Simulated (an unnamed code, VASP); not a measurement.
**Mg: VASP beside the unnamed code**

File INCAR:

```
SYSTEM = Mg
PREC = Accurate
ENCUT = 600
EDIFF = 1E-6
ISMEAR = 0
SIGMA = 0.1
LREAL = .False.
LASPH = .True.
NELM = 60
ALGO = Fast
ISIF = 3
LWAVE = .False.
LCHARG = .False.
GGA = PE
IBRION = 2
NSW = 100
EDIFFG = -0.01
```

Contents of KPOINTS:

```
regular mesh
0
Gamma
  24 24 24
  0 0 0
```

File POSCAR:

```
Mg
1.0
   -1.5686078264      1.6270628233      2.2746572682
    1.5686078264     -1.6270628233      2.2746572682
    1.5686078264      1.6270628233     -2.2746572682
Mg
1
Direct
    0.0000000000      0.5000000000      0.5000000000
```

Input for the unnamed code:

```yaml
crystal:
  lattice:
    - [-1.5686078264, 1.6270628233, 2.2746572682]
    - [1.5686078264, -1.6270628233, 2.2746572682]
    - [1.5686078264, 1.6270628233, -2.2746572682]
  atoms:
    - { symbol: Mg, position: [0.0, 0.5, 0.5] }
basis:
  ecutwfc: 420
kpoints:
  mp_grid: { grid: [24, 24, 24] }
hamiltonian:
  xc: pbe
scf:
  occupations: { method: gaussian, width: 0.1 }
output:
  forces: true
  stress: true
  eigenvalues: true
  write_density: true
  write_potential: true
  elf: true
  volumetric_format: npy
relax:
  adjacent_minimum: "off"
  f_tol: 0.01
  max_steps: 80
  cell: { stress_tol: 0.05 }
```

Alike in both runs: task relaxation of cell and atoms; functional PBE; k mesh 24 × 24 × 24; occupations gaussian, width 0.1 eV; no spin polarisation.

|  | VASP | unnamed code |
| --- | --- | --- |
| version | VASP 6.6.1 | unnamed code |
| potentials or method | VASP PAW PBE potentials, release 64 (Mg) | scalar-relativistic, plane waves, PAW |
| plane-wave cutoff (eV) | 600 | 420 |
| valence electrons in the cell | 2 | 10 |

The unnamed code gave:

- gap on the k mesh at the Fermi level, each at its own relaxed structure (eV): none
- relaxed volume (Å³/atom): 23.14
- relaxed length of the cell vector where the two differ most in proportion (Å): 3.199

**Question.** Estimate VASP's values.

**Answer.** gap on the k mesh at the Fermi level, each at its own relaxed structure (eV): none; relaxed volume (Å³/atom): 23.05; relaxed length of the cell vector where the two differ most in proportion (Å): 3.196.

A gap of «none» marks a metal or a gap that the smearing closes. VASP's potentials hold 2 valence electrons a cell and the unnamed code's 10, so a difference there can come from the potentials and not from the codes.

Time and hardware:

|  | VASP | unnamed code |
| --- | --- | --- |
| wall time | not given | 104 s |
| run on | 1 core | 1 thread |
| processor | Intel Xeon 8259CL | Arm Neoverse V2 |
| launch command | `mpirun -np 1 vasp_std > vasp.out` | `dft run input.yaml --threads 1 --pin off --max-ram 2560MiB --backend cpu --events-out ev --progress --plain --runs-dir out` |

Each run was timed once on a shared host, so it is rough. The unnamed code's time covers its whole relaxation, of 5 steps. The unnamed code was a development build.
